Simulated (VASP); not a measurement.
Wanted: the native input for a VASP 6.6.1 run.

* Task: single point
* Functional: PBE
* Dispersion: D3(BJ)
* Potentials or basis: VASP PAW PBE potentials, release 64 (Al, P)
* Cutoff: 500 eV
* k mesh: 6 × 6 × 6
* Occupations: gaussian, width 0.02 eV
* Spin: no spin polarisation
* Dipole correction: no
* Further INCAR settings: ALGO = Normal; EDIFF = 1e-06; NBANDS = 11

The structure of AlP lies in POSCAR:

```
AlP
1.0
    0.0272550000      2.7391275000      2.7391275000
    2.7391275000      0.0272550000      2.7391275000
    2.7391275000      2.7391275000      0.0272550000
Al P
1 1
Direct
    0.0000000000      0.0000000000      0.0000000000
    0.2500000000      0.2500000000      0.2500000000
```

The input as run:

INCAR

```
SYSTEM = AlP
ALGO = Normal
EDIFF = 1E-6
ENCUT = 500
GGA = PE
GGA_COMPAT = .FALSE.
ISIF = 2
ISMEAR = 0
IVDW = 12
LASPH = .TRUE.
LCHARG = .FALSE.
LREAL = .FALSE.
LWAVE = .FALSE.
NBANDS = 11
NELM = 120
PREC = Accurate
SIGMA = 0.02
```

KPOINTS

```
k-points
0
G
  6 6 6
  0 0 0
```

Potentials or basis: VASP PAW PBE potentials, release 64 (Al, P).

Command:

```bash
$ cat potpaw_PBE.64/Al/POTCAR potpaw_PBE.64/P/POTCAR > POTCAR
$ mpirun -np 1 vasp_std > vasp.out
```

It gave:

| Property | Result |
| --- | --- |
| Pressure | 0.0 GPa |
| Largest force | 0.145 eV/Å |
| Band gap on the k mesh | 1.54 eV, indirect (least direct gap 3.31 eV) |
| Dispersion energy per atom | -0.310 eV |

Run time: 8.1 s on 1 thread of Intel(R) Xeon(R) Platinum 8488C (Sapphire Rapids), on a shared host, peak memory 0.16 GiB.
